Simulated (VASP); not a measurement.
# Be7S (I-4m2) in VASP: relaxation of cell and atoms with PBE

Aim: the relaxation of cell and atoms of Be7S with PBE.

Everything below comes from runs of VASP 6.6.1. Logs are shortened: lines on timing, memory, paths and dates and some standing lists are left out, and cuts for length are marked.

## 1. The cell of the first run

Symmetry: I-4m2, No. 119, tetragonal system. The conventional cell has a = 5.262 Å, b = 5.262 Å, c = 6.522 Å, α = 90.00°, β = 90.00°, γ = 90.00°. Within 2.7 Å of Be (site symmetry -4m2) lie 8 Be at 1.93 to 2.68 Å. Within 2.4 Å of Be (site symmetry 2) lie 1 S at 1.79 Å and 3 Be at 1.93 Å. Be (site symmetry 2mm) has 7 Be at 1.93 to 2.68 Å and 2 S at 2.68 Å within 2.7 Å. S (site symmetry -4m2) has 4 Be at 1.79 Å within 2.4 Å.

The cell was generated, and may not be a known phase.

## 2. Relaxation of cell and atoms, PBE

The input, INCAR:

```
SYSTEM = Be7S
PREC = Accurate ; ENCUT = 600
EDIFF = 1E-7 ; ISMEAR = 0
SIGMA = 0.2 ; LREAL = .FALSE.
LASPH = .TRUE. ; NELM = 120
ALGO = Normal ; ISIF = 3
LWAVE = .FALSE. ; LCHARG = .FALSE.
GGA = PE ; IBRION = 2
NSW = 36 ; EDIFFG = -0.08
GGA_COMPAT = .FALSE. ; NELMIN = 4
```

The input, KPOINTS:

```
regular mesh
0
G
  4 4 4
  0 0 0
```

The input, POSCAR:

```
Be7S
1.0
   -2.6308641200      2.6308641200      3.2610654600
    2.6308641200     -2.6308641200      3.2610654600
    2.6308641200      2.6308641200     -3.2610654600
Be S
7 1
Direct
    0.7500000000      0.2500000000      0.5000000000
    0.0093891400      0.5093891400      0.0187782900
    0.4906108600      0.9906108600      0.9812217100
    0.4906108600      0.5093891400      0.5000000000
    0.0093891400      0.9906108600      0.5000000000
    0.3288868200      0.3288868200      0.0000000000
    0.6711131800      0.6711131800      0.0000000000
    0.2500000000      0.7500000000      0.5000000000
```

Potentials or basis: VASP PAW PBE potentials, release 64 (Be, S).

Launch:

```bash
$ cat potpaw_PBE.64/Be/POTCAR potpaw_PBE.64/S/POTCAR > POTCAR
$ mpirun -np 1 vasp_std > vasp.out
```

OUTCAR:

```text
SYSTEM = Be7S
   PREC = Accurate
   ENCUT = 600
   EDIFF = 1E-7
   ISMEAR = 0
   LREAL = .FALSE.
   LASPH = .TRUE.
   NELM = 120
   ISIF = 3
   GGA = PE
   IBRION = 2
   NSW = 36
   EDIFFG = -0.08
   NELMIN = 4

 ion  position               nearest neighbor table
   1  0.750  0.250  0.500-   4 1.93   5 1.93   2 1.93   3 1.93
   2  0.009  0.509  0.019-   8 1.79   1 1.93   7 1.93   6 1.93
   3  0.491  0.991  0.981-   8 1.79   1 1.93   6 1.93   7 1.93
   4  0.491  0.509  0.500-   8 1.79   1 1.93   7 1.93   6 1.93
   5  0.009  0.991  0.500-   8 1.79   1 1.93   6 1.93   7 1.93
   6  0.329  0.329  0.000-   3 1.93   4 1.93   5 1.93   2 1.93   7 2.23
   7  0.671  0.671  0.000-   2 1.93   5 1.93   4 1.93   3 1.93   6 2.23
   8  0.250  0.750  0.500-   2 1.79   3 1.79   4 1.79   5 1.79

  LATTYP: Found a body centered tetragonal cell.
 ALAT       =     5.2617282400
 C/A-ratio  =     1.2395415769

  Lattice vectors:

 A1 = (  -2.6308641200,   2.6308641200,   3.2610654600)
 A2 = (   2.6308641200,  -2.6308641200,   3.2610654600)
 A3 = (   2.6308641200,   2.6308641200,  -3.2610654600)

Analysis of symmetry for initial positions (statically):
=====================================================================
 Subroutine PRICEL returns:
 Original cell was already a primitive cell.

 Routine SETGRP: Setting up the symmetry group for a
 body centered tetragonal supercell.

 Subroutine GETGRP returns: Found  8 space group operations
 (whereof  8 operations were pure point group operations)
 out of a pool of 16 trial point group operations.

The static configuration has the point symmetry D_2d.

Analysis of symmetry for dynamics (positions and initial velocities):
=====================================================================
 Subroutine PRICEL returns:
 Original cell was already a primitive cell.

 Routine SETGRP: Setting up the symmetry group for a
 body centered tetragonal supercell.

 Subroutine GETGRP returns: Found  8 space group operations
 (whereof  8 operations were pure point group operations)
 out of a pool of 16 trial point group operations.

The dynamic configuration has the point symmetry D_2d.

 Subroutine INISYM returns: Found  8 space group operations
 (whereof  8 operations are pure point group operations),
 and found     1 'primitive' translations

----------------------------------------------------------------------------------------

                                     Primitive cell

  volume of cell :      90.2852

[... 102 lines left out ...]
   EFERMI =   0.00;   METHOD = LEGACY
   ISMEAR =     0;   SIGMA  =   0.20  broadening in eV -4-tet -1-fermi 0-gaus
   EFERMI_NEDOS =   21; number of points for ismear=-14 and -15
   IALGO  =     38    algorithm
   IMIX   =      4    mixing-type and parameters
     AMIX     =   0.40;   BMIX     =  1.00
     AMIX_MAG =   1.60;   BMIX_MAG =  1.00
  volume/ion in A,a.u.               =      11.29        76.16
  Fermi-wavevector in a.u.,A,eV,Ry     =   0.990557  1.871881 13.350074  0.981203
  Thomas-Fermi vector in A             =   2.122236
   LORBIT       =      0    0 simple, 1 ext, 2 COOP (PROOUT), +10 PAW based schemes
   GGA     = PE    functional components
   LHFCALC =     F    Hartree Fock is set to
   AEXX    =    0.0000 exact exchange contribution
   IVDW    =     0    specifies the selected vdW correction
   LEPSILON=     F    determine dielectric tensor
   LRPA    =     F    only Hartree local field effects (RPA)
 conjugate gradient relaxation of ions
 non-spin polarized calculation
 Gauss-broadening in eV      SIGMA  =   0.20
  energy-cutoff  :      600.00
  volume of cell :       90.29
 maximum number of plane-waves:      3028
   NGX = 19   NGY = 19   NGZ = 19

--------------------------------------- Ionic step        1  -------------------------------------------

 number of electron      20.0000001 magnetization

 Free energy of the ion-electron system (eV)
  ---------------------------------------------------
  ext. energy  EPLUGINS =         0.00000000
  ---------------------------------------------------
  free energy    TOTEN  =       -21.33130376 eV

  energy without entropy =      -21.27742547  energy(sigma->0) =      -21.30436461

------------------------ aborting loop because EDIFF is reached ----------------------------------------

  FORCE on cell =-STRESS in cart. coord.  units (eV):
  Direction    XX          YY          ZZ          XY          YZ          ZX
  --------------------------------------------------------------------------------------
  -------------------------------------------------------------------------------------
  Total       18.5505953     18.5505953      0.9451511      0.0000000      0.0000000      0.0000000
  in kB      329.1941355    329.1941355     16.7724106      0.0000000      0.0000000      0.0000000
  external PRESSURE =     225.0535606 kB  Pullay stress =       0.0000000 kB
[... 29 lines left out ...]
--------------------------------------- Ionic step        2  -------------------------------------------

 number of electron      20.0000002 magnetization

 E-fermi :   3.5083     XC(G=0):  -8.8791

 val. band max:        3.5026532185   @ k =   0.5000   0.5000  -0.0000
 cond. band min:       3.5477761768   @ k =   0.2500   0.0000  -0.0000
 fundamental gap:      0.0451229583
 Fermi energy:         3.5082504075

 k-point     1 :       0.0000    0.0000    0.0000
  band No.  band energies     occupation
      1     -11.1064      2.00000
      2      -3.3049      2.00000
      3      -2.9086      2.00000
      4      -2.9086      2.00000
      5      -0.2556      2.00000
      6       0.1519      2.00000
      7       0.3735      2.00000
      8       0.3735      2.00000
      9       2.0513      2.00000
     10       2.8172      2.00000
     11       2.8172      2.00000
     12       3.7084      0.15705
     13       3.7466      0.09191
     14       5.0675      0.00000
[... 466 lines left out ...]
--------------------------------------- Ionic step        8  -------------------------------------------

 number of electron      20.0000000 magnetization

 Free energy of the ion-electron system (eV)
  ---------------------------------------------------
  ext. energy  EPLUGINS =         0.00000000
  ---------------------------------------------------
  free energy    TOTEN  =       -23.31067079 eV

  energy without entropy =      -23.25089745  energy(sigma->0) =      -23.28078412

 E-fermi :   3.8064     XC(G=0):  -9.0164

 val. band max:        3.7354870933   @ k =   0.2500   0.0000  -0.0000
 cond. band min:       3.8365162030   @ k =   0.5000   0.5000  -0.0000
 fundamental gap:      0.1010291097
 Fermi energy:         3.8064280455

 k-point     1 :       0.0000    0.0000    0.0000
  band No.  band energies     occupation
      1     -11.2867      2.00000
      2      -3.0783      2.00000
      3      -3.0783      2.00000
      4      -3.0419      2.00000
      5      -0.3141      2.00000
      6       0.3719      2.00000
      7       0.8050      2.00000
      8       0.8050      2.00000
      9       2.5012      2.00000
     10       2.9611      2.00000
     11       2.9611      2.00000
     12       4.0542      0.07974
     13       4.1125      0.03044
     14       5.6495      0.00000
[... 250 lines left out ...]
  FREE ENERGIE OF THE ION-ELECTRON SYSTEM (eV)
  ---------------------------------------------------
  free  energy   TOTEN  =       -23.3106707884 eV

  energy  without entropy=      -23.2508974493  energy(sigma->0) =      -23.28078412

 reached required accuracy - stopping structural energy minimisation
```

OSZICAR:

```text
N       E                     dE             d eps       ncg     rms          rms(c)
DAV:   1     0.691267001928E+02    0.69127E+02   -0.89648E+03   390   0.126E+03
DAV:   2    -0.171138719578E+02   -0.86241E+02   -0.83322E+02   524   0.210E+02
DAV:   3    -0.232031045919E+02   -0.60892E+01   -0.60404E+01   530   0.574E+01
[... 80 lines left out ...]
DAV:   2    -0.233106813755E+02    0.12678E-03   -0.33325E-04   516   0.128E-01    0.319E-02
DAV:   3    -0.233106698669E+02    0.11509E-04   -0.14148E-04   411   0.681E-02    0.140E-02
DAV:   4    -0.233106696713E+02    0.19563E-06   -0.53897E-06   518   0.164E-02    0.718E-03
DAV:   5    -0.233106707662E+02   -0.10949E-05   -0.17427E-06   523   0.787E-03    0.460E-03
DAV:   6    -0.233106707884E+02   -0.22280E-07   -0.89804E-08   203   0.194E-03
   8 F= -.23310671E+02 E0= -.23280784E+02  d E =-.575064E-02
```

It took 2.6 min on 1 thread of Intel Xeon 8481C, shared host; peak memory 0.24 GiB.

Results:

```
Free energy                           : -23.3107 eV
Relaxed volume                        : 13.46 Å³/atom
Relaxed cell                          : a = 5.204 Å, b = 5.204 Å, c = 5.204 Å, α = 112.48°, β = 112.48°, γ = 103.61°
Space group after relaxing (to 0.1 Å) : I-4m2 (No. 119)
Energy gained by relaxing             : 247.4 meV/atom
Ionic steps                           : 8
Pressure after relaxing               : 0.0 GPa
Largest force after relaxing          : 0.075 eV/Å
Band gap on the k mesh                : zero (bands 10 and 11 overlap by 1.69 eV)
```

Forces on the atoms (eV/Å):
```
Be   0.000  0.000  0.000
Be  -0.021 -0.021  0.000
Be   0.021  0.021  0.000
Be  -0.021  0.021  0.000
Be   0.021 -0.021  0.000
Be   0.000  0.000 -0.075
Be   0.000  0.000  0.075
S    0.000  0.000  0.000
```

Stress tensor (GPa, compression positive):
```
 0.33  0.00  0.00
 0.00  0.33  0.00
 0.00  0.00 -0.51
```

Step by step:
```csv
step,energy change (eV),largest force (eV/Å),pressure (GPa),volume (Å³)
1,0.0000,2.1793,22.51,90.29
2,-1.8683,0.5637,-2.32,112.25
3,-1.9190,0.3762,0.23,108.11
4,-1.9193,0.3975,-0.03,108.49
5,-1.9572,0.2547,-0.37,108.69
6,-1.9736,0.1642,-0.67,108.94
7,-1.9792,0.0907,-0.08,107.90
8,-1.9794,0.0747,0.05,107.67
```

Final structure:
```cif
data_structure
_symmetry_space_group_name_H-M 'P 1'
_symmetry_Int_Tables_number 1
_cell_length_a 5.2044
_cell_length_b 5.2044
_cell_length_c 5.2044
_cell_angle_alpha 112.479
_cell_angle_beta 112.479
_cell_angle_gamma 103.610
_cell_volume 107.67
loop_
_atom_site_label
_atom_site_type_symbol
_atom_site_fract_x
_atom_site_fract_y
_atom_site_fract_z
_atom_site_occupancy
Be1 Be 0.75000 0.25000 0.50000 1
Be2 Be 0.00333 0.50333 0.00667 1
Be3 Be 0.49667 0.99667 0.99333 1
Be4 Be 0.49667 0.50333 0.50000 1
Be5 Be 0.00333 0.99667 0.50000 1
Be6 Be 0.34457 0.34457 0.00000 1
Be7 Be 0.65543 0.65543 0.00000 1
S1 S 0.25000 0.75000 0.50000 1
```

Levels at points of the mesh, in eV from the Fermi level:
| k point | band 8 | band 9 | band 10 | band 11 | band 12 | band 13 |
| --- | --- | --- | --- | --- | --- | --- |
| (0.00, 0.00, 0.00) | -3.00 | -1.31 | -0.85 | -0.85 | 0.25 | 0.31 |
| (0.50, 0.00, 0.00) | -2.29 | -1.31 | -0.49 | 0.74 | 0.96 | 1.83 |
| (0.50, 0.50, 0.00) | -2.24 | -1.42 | -0.71 | 0.03 | 1.48 | 1.54 |
| (0.50, 0.50, 0.50) | -3.25 | -0.61 | 0.37 | 2.01 | 2.01 | 2.36 |

Caveat: the k points lie up to 0.37 Å⁻¹ apart in the final cell, too coarse for converged energies and pressures of a metal; the volume moved by over 15 % at a fixed basis, so the end points are rough; the relaxation stopped at a loose force limit of 0.08 eV/Å, so its end isn't a converged minimum.

The gap in the log of VASP goes by the Fermi energy; the results here count the filled bands.